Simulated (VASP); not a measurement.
## Li: single point with PBE

System: Li, a slab with vacuum.

```
Li
1.0
     6.98000    0.00000    0.00000
     3.49000    4.93560    0.00000
     0.00000    0.00000   20.40341
Li
17
Direct
  0.75000 0.50000 0.04901
  0.25000 0.50000 0.04901
  0.75000 0.00000 0.04901
  0.25000 0.00000 0.04901
  0.00034 0.99883 0.16087
  0.50152 0.99696 0.16274
  0.00233 0.49700 0.15874
  0.49881 0.49821 0.16289
  0.75768 0.50681 0.27358
  0.23386 0.50242 0.27470
  0.75171 0.00736 0.27956
  0.24395 0.99986 0.28009
  0.00414 0.99446 0.40738
  0.49990 0.99750 0.39586
  0.99464 0.49509 0.39431
  0.50086 0.49114 0.37881
  0.64723 0.56684 0.49969
```

```yaml
Program: VASP 6.6.1
Task: single point
Functional: PBE
Potentials_or_basis: VASP PAW PBE potentials, release 64 (Li_sv)
Cutoff: 520 eV
k_mesh: 4 × 4 × 1
Occupations: fermi-dirac, width 0.05 eV
Spin: no spin polarisation
```

| Property | Result |
| --- | --- |
| Largest force | 0.029 eV/Å |
| Band gap on the k mesh | zero (an odd number of electrons rules out a gap without spin polarisation) |

Forces in eV/Å, atoms in the order of the input:
```
Li  -0.019 -0.003 -0.008
Li   0.015 -0.003 -0.016
Li  -0.007  0.002  0.007
Li   0.008  0.004  0.005
Li  -0.002 -0.002  0.006
Li  -0.004  0.000  0.000
Li  -0.002  0.003 -0.012
Li   0.003  0.000 -0.004
Li   0.004  0.005 -0.003
Li   0.000 -0.020 -0.007
Li   0.011  0.008  0.005
Li  -0.016 -0.005  0.000
Li  -0.003  0.003  0.010
Li   0.004  0.007  0.020
Li   0.013  0.009 -0.013
Li   0.009  0.019  0.003
Li  -0.014 -0.024  0.008
```

Levels at points of the mesh, in eV from the Fermi level:
| k point | band 23 | band 24 | band 25 | band 26 | band 27 | band 28 |
| --- | --- | --- | --- | --- | --- | --- |
| (0.00, 0.00, 0.00) | -0.07 | -0.03 | 0.00 | 0.13 | 0.19 | 0.20 |
| (0.50, 0.00, 0.00) | -0.88 | -0.28 | -0.26 | 0.07 | 0.21 | 0.33 |
| (0.50, 0.50, 0.00) | -0.87 | -0.28 | -0.26 | 0.06 | 0.24 | 0.32 |
| (0.00, 0.50, 0.00) | -1.06 | -0.76 | -0.56 | -0.48 | -0.46 | 0.34 |

Wall time 11 min on 1 thread of Intel(R) Xeon(R) 6975P-C (Granite Rapids) (shared host), peak memory 0.8 GiB.

Caveat: there is no dipole correction, which matters where the two faces differ.
